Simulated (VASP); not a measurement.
# C (Fd-3m) in VASP: single point with r2SCAN

Aim: the single point of C with r2SCAN.

Program: VASP 6.6.1. These are calculated values, not measurements. Logs are shortened: lines on timing, memory, paths and dates and some standing lists are left out, and cuts for length are marked.

## 1. The cell of the first run

It takes space group Fd-3m (No. 227, cubic). Conventional cell: a = 3.567 Å, b = 3.567 Å, c = 3.567 Å, α = 90.00°, β = 90.00°, γ = 90.00°. C (site symmetry -43m) has 4 C at 1.54 Å within 2.1 Å.

## 2. Single point, r2SCAN

The input, POSCAR:

```
C
1.0
    0.0000000000      1.7835000000      1.7835000000
    1.7835000000      0.0000000000      1.7835000000
    1.7835000000      1.7835000000      0.0000000000
C
2
Direct
    0.0000000000      0.0000000000      0.0000000000
    0.2500000000      0.2500000000      0.2500000000
```

The input, INCAR.step1:

```
SYSTEM = C
PREC     = Accurate       ! precision mode
ENCUT    = 660            ! plane-wave cutoff, eV
ISMEAR   = 0              ! smearing method
SIGMA    = 0.01           ! smearing width, eV
LREAL    = .FALSE.        ! projectors in reciprocal space
LASPH    = .TRUE.         ! aspherical terms in the spheres
NELM     = 120            ! most SCF steps
NBANDS   = 11             ! bands
GGA      = PE             ! functional
ALGO     = Normal         ! electronic algorithm
EDIFF    = 1E-5           ! SCF threshold, eV
LWAVE    = .TRUE.         ! write WAVECAR
LCHARG   = .FALSE.        ! write CHGCAR
GGA_COMPAT= .FALSE.
```

The input, INCAR.step2:

```
SYSTEM = C
PREC     = Accurate       ! precision mode
ENCUT    = 660            ! plane-wave cutoff, eV
EDIFF    = 1E-6           ! SCF threshold, eV
ISMEAR   = 0              ! smearing method
SIGMA    = 0.01           ! smearing width, eV
LREAL    = .FALSE.        ! projectors in reciprocal space
LASPH    = .TRUE.         ! aspherical terms in the spheres
NELM     = 120            ! most SCF steps
ALGO     = Normal         ! electronic algorithm
ISIF     = 2              ! what is computed and relaxed
LWAVE    = .FALSE.        ! write WAVECAR
LCHARG   = .FALSE.        ! write CHGCAR
METAGGA  = R2SCAN         ! meta-GGA
LMIXTAU  = .TRUE.       
NBANDS   = 11             ! bands
ISTART   = 1            
GGA_COMPAT= .FALSE.
```

The input, KPOINTS:

```
regular mesh
0
G
  8 8 8
  0 0 0
```

Potentials or basis: VASP PAW PBE potentials, release 64 (C).

Command:

```sh
$ cat potpaw_PBE.64/C/POTCAR > POTCAR
$ cp INCAR.step1 INCAR
$ mpirun -np 1 vasp_std > vasp.out
$ cp INCAR.step2 INCAR
$ mpirun -np 1 vasp_std > vasp.out
```

OUTCAR:

```text
SYSTEM = C
   PREC = Accurate
   ENCUT = 660
   EDIFF = 1E-6
   ISMEAR = 0
   LREAL = .FALSE.
   LASPH = .TRUE.
   NELM = 120
   ISIF = 2
   METAGGA = R2SCAN
   ISTART = 1

 ion  position               nearest neighbor table
   1  0.000  0.000  0.000-   2 1.54   2 1.54   2 1.54   2 1.54
   2  0.250  0.250  0.250-   1 1.54   1 1.54   1 1.54   1 1.54

  LATTYP: Found a face centered cubic cell.
 ALAT       =     3.5670000000

  Lattice vectors:

 A1 = (   0.0000000000,   1.7835000000,   1.7835000000)
 A2 = (   1.7835000000,   0.0000000000,   1.7835000000)
 A3 = (   1.7835000000,   1.7835000000,   0.0000000000)

Analysis of symmetry for initial positions (statically):
=====================================================================
 Subroutine PRICEL returns:
 Original cell was already a primitive cell.

 Routine SETGRP: Setting up the symmetry group for a
 face centered cubic supercell.

 Subroutine GETGRP returns: Found 48 space group operations
 (whereof 24 operations were pure point group operations)
 out of a pool of 48 trial point group operations.

The static configuration has the point symmetry T_d .
 The point group associated with its full space group is O_h .

Analysis of symmetry for dynamics (positions and initial velocities):
=====================================================================
 Subroutine PRICEL returns:
 Original cell was already a primitive cell.

 Routine SETGRP: Setting up the symmetry group for a
 face centered cubic supercell.

 Subroutine GETGRP returns: Found 48 space group operations
 (whereof 24 operations were pure point group operations)
 out of a pool of 48 trial point group operations.

The dynamic configuration has the point symmetry T_d .
 The point group associated with its full space group is O_h .

 Subroutine INISYM returns: Found 48 space group operations
 (whereof 24 operations are pure point group operations),
 and found     1 'primitive' translations

----------------------------------------------------------------------------------------

                                     Primitive cell

  volume of cell :      11.3462

  direct lattice vectors                    reciprocal lattice vectors
     0.000000000  1.783500000  1.783500000    -0.280347631  0.280347631  0.280347631
     1.783500000  0.000000000  1.783500000     0.280347631 -0.280347631  0.280347631
     1.783500000  1.783500000  0.000000000     0.280347631  0.280347631 -0.280347631

  length of vectors
     2.522249888  2.522249888  2.522249888     0.485576341  0.485576341  0.485576341

  position of ions in fractional coordinates (direct lattice)
     0.000000000  0.000000000  0.000000000
     0.250000000  0.250000000  0.250000000

  ion indices of the primitive-cell ions
   primitive index   ion index
                 1           1
                 2           2

----------------------------------------------------------------------------------------

 KPOINTS: regular mesh

Automatic generation of k-mesh.
 Grid dimensions read from file:
 generate k-points for:    8    8    8

 Generating k-lattice:

  Cartesian coordinates                     Fractional coordinates (reciprocal lattice)
    -0.035043454  0.035043454  0.035043454     0.125000000  0.000000000  0.000000000
     0.035043454 -0.035043454  0.035043454     0.000000000  0.125000000  0.000000000
     0.035043454  0.035043454 -0.035043454     0.000000000  0.000000000  0.125000000

  Length of vectors
     0.060697043  0.060697043  0.060697043

  Shift w.r.t. Gamma in fractional coordinates (k-lattice)
     0.000000000  0.000000000  0.000000000

 Subroutine IBZKPT returns following result:
 ===========================================

 Found     29 irreducible k-points:

 Following reciprocal coordinates:
            Coordinates               Weight
  0.000000  0.000000  0.000000      1.000000
  0.125000  0.000000  0.000000      8.000000
  0.250000  0.000000  0.000000      8.000000
  0.375000  0.000000  0.000000      8.000000
  0.500000  0.000000  0.000000      4.000000
  0.125000  0.125000  0.000000      6.000000
[... 16 lines left out ...]
  0.500000  0.250000  0.125000     48.000000
 -0.375000  0.250000  0.125000     24.000000
 [... further k-points ...]
   k-points           NKPTS =     29   k-points in BZ     NKDIM =     29   number of bands    NBANDS=     11
   number of dos      NEDOS =    301   number of ions     NIONS =      2
   total plane-waves  NPLWV =  13824
   dimension x,y,z NGX =    24 NGY =   24 NGZ =   24
   dimension x,y,z NGXF=    48 NGYF=   48 NGZF=   48
   ions per type =               2
   NGX,Y,Z   is equivalent  to a cutoff of  15.82, 15.82, 15.82 a.u.
   NGXF,Y,Z  is equivalent  to a cutoff of  31.64, 31.64, 31.64 a.u.
 SYSTEM =  C
   PREC   = accura    normal or accurate (medium, high low for compatibility)
   ISTART =      1    job   : 0-new  1-cont  2-samecut
   ICHARG =      0    charge: 1-file 2-atom 10-const
   ISPIN  =      1    spin polarized calculation?
   LNONCOLLINEAR =      F non collinear calculations
   LSORBIT =      F    spin-orbit coupling
   LASPH  =      T    aspherical Exc in radial PAW
   ENCUT  =  660.0 eV  48.51 Ry    6.96 a.u.   5.28  5.28  5.28*2*pi/ulx,y,z
   NELM   =    120;   NELMIN=  2; NELMDL=  0     # of ELM steps
   EDIFF  = 0.1E-05   stopping-criterion for ELM
   LREAL  =      F    real-space projection
   EDIFFG = 0.1E-04   stopping-criterion for IOM
   NSW    =      0    number of steps for IOM
   IBRION =     -1    ionic relax: 0-MD 1-quasi-New 2-CG
   NFREE  =      0    steps in history (QN), initial steepest desc. (CG)
   ISIF   =      2    stress and relaxation
   ISYM   =      2    0-nonsym 1-usesym 2-fastsym
   POTIM  = 0.5000    time-step for ionic-motion
   TEBEG  =    0.0;   TEEND  =   0.0 temperature during run
   PSTRESS=    0.0 pullay stress
   NELECT =       8.0000    total number of electrons
   NUPDOWN=      -1.0000    fix difference up-down
   EMIN   =  10.00;   EMAX   =-10.00  energy-range for DOS
   EFERMI =   0.00;   METHOD = LEGACY
   ISMEAR =     0;   SIGMA  =   0.01  broadening in eV -4-tet -1-fermi 0-gaus
   EFERMI_NEDOS =   21; number of points for ismear=-14 and -15
   IALGO  =     38    algorithm
   IMIX   =      4    mixing-type and parameters
     AMIX     =   0.40;   BMIX     =  1.00
     AMIX_MAG =   1.60;   BMIX_MAG =  1.00
  volume/ion in A,a.u.               =       5.67        38.28
  Fermi-wavevector in a.u.,A,eV,Ry     =   1.457097  2.753514 28.886949  2.123131
  Thomas-Fermi vector in A             =   2.573938
   LORBIT       =      0    0 simple, 1 ext, 2 COOP (PROOUT), +10 PAW based schemes
   METAGGA = R2SCAN    functional components
   LHFCALC =     F    Hartree Fock is set to
   AEXX    =    0.0000 exact exchange contribution
   IVDW    =     0    specifies the selected vdW correction
   LEPSILON=     F    determine dielectric tensor
   LRPA    =     F    only Hartree local field effects (RPA)
 non-spin polarized calculation
 Gauss-broadening in eV      SIGMA  =   0.01
  energy-cutoff  :      660.00
  volume of cell :       11.35
 maximum number of plane-waves:       445
 NGX is ok and might be reduce to    24

 number of electron       8.0000000 magnetization

 Free energy of the ion-electron system (eV)
  ---------------------------------------------------
  ext. energy  EPLUGINS =         0.00000000
  ---------------------------------------------------
  free energy    TOTEN  =       -19.66820316 eV

  energy without entropy =      -19.66820316  energy(sigma->0) =      -19.66820316

 E-fermi :   9.7592     XC(G=0): -14.2555

 val. band max:        9.7070293168   @ k =   0.0000   0.0000   0.0000
 cond. band min:      14.0334570809   @ k =   0.3750   0.3750   0.0000
 fundamental gap:      4.3264277641
 Fermi energy:         9.7592480554

 k-point     1 :       0.0000    0.0000    0.0000
  band No.  band energies     occupation
      1     -12.9836      2.00000
      2       9.7070      2.00000
      3       9.7070      2.00000
      4       9.7070      2.00000
      5      15.5423      0.00000
      6      15.5423      0.00000
      7      15.5423      0.00000
      8      23.5186      0.00000
      9      30.1019      0.00000
     10      37.0939      0.00000
     11      37.0939      0.00000

 k-point     2 :       0.1250    0.0000    0.0000
  band No.  band energies     occupation
      1     -12.5328      2.00000
      2       7.1227      2.00000
      3       9.0103      2.00000
      4       9.0103      2.00000
      5      16.4592      0.00000
      6      16.4592      0.00000
      7      16.9101      0.00000
      8      23.9740      0.00000
      9      30.8006      0.00000
     10      34.0888      0.00000
     11      34.0888      0.00000

 k-point     3 :       0.2500    0.0000    0.0000
  band No.  band energies     occupation
      1     -11.1945      2.00000
      2       2.7026      2.00000
      3       7.8481      2.00000
      4       7.8481      2.00000
      5      17.8841      0.00000
      6      17.8841      0.00000
      7      18.1875      0.00000
      8      25.1293      0.00000
      9      31.5995      0.00000
     10      32.9987      0.00000
     11      32.9987      0.00000

 k-point     4 :       0.3750    0.0000    0.0000
  band No.  band energies     occupation
      1      -9.0486      2.00000
      2      -1.5799      2.00000
      3       7.0187      2.00000
      4       7.0187      2.00000
      5      18.5086      0.00000
      6      18.5086      0.00000
      7      18.6987      0.00000
      8      26.1284      0.00000
      9      32.0671      0.00000
     10      34.7663      0.00000
     11      34.7663      0.00000

 k-point     5 :       0.5000    0.0000    0.0000
  band No.  band energies     occupation
      1      -7.0400      2.00000
      2      -4.3353      2.00000
      3       6.7301      2.00000
      4       6.7301      2.00000
      5      18.5821      0.00000
      6      18.5821      0.00000
      7      18.8310      0.00000
      8      26.4016      0.00000
      9      32.9068      0.00000
     10      35.1871      0.00000
     11      36.9017      0.00000
[... 211 lines left out ...]
 k-point    21 :       0.5000    0.5000    0.0000
  band No.  band energies     occupation
      1      -3.8784      2.00000
      2      -3.8784      2.00000
      3       3.0494      2.00000
      4       3.0494      2.00000
      5      14.7065      0.00000
      6      14.7065      0.00000
      7      27.5736      0.00000
      8      27.5736      0.00000
      9      34.3149      0.00000
     10      34.3149      0.00000
     11      43.5416      0.00000

 k-point    22 :       0.3750    0.2500    0.1250
  band No.  band energies     occupation
      1     -10.0197      2.00000
      2       2.7458      2.00000
      3       3.8942      2.00000
      4       6.6319      2.00000
      5      16.5963      0.00000
      6      20.2740      0.00000
      7      21.9378      0.00000
      8      22.0189      0.00000
      9      31.3625      0.00000
     10      32.5898      0.00000
     11      36.5712      0.00000

 k-point    23 :       0.5000    0.2500    0.1250
  band No.  band energies     occupation
      1      -7.9149      2.00000
      2      -0.7382      2.00000
      3       3.0476      2.00000
      4       5.3837      2.00000
      5      18.0827      0.00000
      6      19.8344      0.00000
      7      22.7077      0.00000
      8      23.8127      0.00000
      9      31.0657      0.00000
     10      33.1819      0.00000
     11      37.1676      0.00000

 k-point    24 :      -0.3750    0.2500    0.1250
  band No.  band energies     occupation
      1      -5.9714      2.00000
      2      -3.3112      2.00000
      3       2.9983      2.00000
      4       4.7543      2.00000
      5      18.4736      0.00000
      6      19.5754      0.00000
      7      23.4336      0.00000
      8      25.4454      0.00000
      9      29.0397      0.00000
     10      35.0123      0.00000
     11      37.3126      0.00000

 [... further k-points ...]

------------------------ aborting loop because EDIFF is reached ----------------------------------------

  FORCE on cell =-STRESS in cart. coord.  units (eV):
  Direction    XX          YY          ZZ          XY          YZ          ZX
  --------------------------------------------------------------------------------------
  -------------------------------------------------------------------------------------
  Total       -0.1693607     -0.1693607     -0.1693607      0.0000000      0.0000000      0.0000000
  in kB      -23.9151860    -23.9151860    -23.9151860      0.0000000      0.0000000      0.0000000
  external PRESSURE =     -23.9151860 kB  Pullay stress =       0.0000000 kB

 VOLUME and BASIS-vectors are now :
 -----------------------------------------------------------------------------
  energy-cutoff  :      660.00
  volume of cell :       11.35
      direct lattice vectors                 reciprocal lattice vectors
     0.000000000  1.783500000  1.783500000    -0.280347631  0.280347631  0.280347631
     1.783500000  0.000000000  1.783500000     0.280347631 -0.280347631  0.280347631
     1.783500000  1.783500000  0.000000000     0.280347631  0.280347631 -0.280347631

 POSITION                                       TOTAL-FORCE (eV/Angst)
 -----------------------------------------------------------------------------------
      0.00000      0.00000      0.00000         0.000000      0.000000     -0.000000
      0.89175      0.89175      0.89175        -0.000000     -0.000000      0.000000
 -----------------------------------------------------------------------------------
    total drift:                               -0.000000      0.000000      0.000000

  FREE ENERGIE OF THE ION-ELECTRON SYSTEM (eV)
  ---------------------------------------------------
  free  energy   TOTEN  =       -19.6682031613 eV

  energy  without entropy=      -19.6682031613  energy(sigma->0) =      -19.66820316
```

Run time: 17 s. Hardware: 1 thread of Intel Xeon 8481C, shared host; peak memory 0.13 GiB.

What came out:

* Free energy: -19.6682 eV
* Pressure: -2.4 GPa
* Band gap on the k mesh: 4.33 eV (least direct gap 5.84 eV)

Levels at points of the mesh, in eV from the valence-band top:
```csv
k point,band 2,band 3,band 4,band 5,band 6,band 7
"(0.00, 0.00, 0.00)",0.00,0.00,0.00,5.84,5.84,5.84
"(0.50, 0.00, 0.00)",-14.04,-2.98,-2.98,8.88,8.88,9.12
"(0.50, 0.50, 0.00)",-13.59,-6.66,-6.66,5.00,5.00,17.87
```

Caveat: the PAW data sets were made with another functional, which shifts forces and pressure a little. A k mesh can miss the band edges.
